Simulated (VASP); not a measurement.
Write the native input for VASP 6.6.1 that does the following.

| Item | Value |
| --- | --- |
| Task | single point |
| Functional | PBE |
| Potentials or basis | VASP PAW PBE potentials, release 64 (Ni) |
| Cutoff | 520 eV |
| k mesh | 8 × 13 × 10 |
| Occupations | fermi-dirac, width 0.05 eV |
| Spin | collinear spin, ferromagnetic start |
| Starting moments | [2.0, 2.0] μB |
| Dipole correction | no |
| Further INCAR settings | ALGO = Normal; EDIFF = 1e-06; NBANDS = 21; ISYM = 0 |

The structure of Ni lies in POSCAR:

```
Ni
1.0
   -1.7673500000     -3.5347000000     -1.7673500000
   -1.7673500000      0.0000000000     -1.7673500000
    1.7673500000      0.0000000000     -1.7673500000
Ni
2
Direct
    0.0000000000      0.0000000000      0.0000000000
    0.5000000000      0.0000000000      0.5000000000
```

One way to write it, as run:

INCAR

```
SYSTEM = Ni
  PREC = Accurate
  ENCUT = 520
  EDIFF = 1E-6
  ISMEAR = -1
  SIGMA = 0.05
  LREAL = .False.
  LASPH = .True.
  NELM = 150
  ALGO = Normal
  ISIF = 2
  LWAVE = .False.
  LCHARG = .False.
  ISPIN = 2
  MAGMOM = 2 2
  LORBIT = 11
  LMAXMIX = 4
  GGA = PE
  ISYM = 0
  NBANDS = 21
```

KPOINTS

```
Automatic mesh
0
Gamma
  8 13 10
  0 0 0
```

Potentials or basis: VASP PAW PBE potentials, release 64 (Ni).

Command:

```sh
$ cat potpaw_PBE.64/Ni/POTCAR > POTCAR
$ mpirun -np 1 vasp_std > vasp.out
```

Results of the run:

```
Pressure                                              : -2.6 GPa
Net moment                                            : 1.31 μB per cell
Site moments                                          : Ni +0.67 μB
Valence electrons inside the program's atomic spheres : Ni 9.28
```

It took 4.4 min on 1 thread of Intel Xeon 8259CL, on a shared host, peak memory 0.41 GiB.
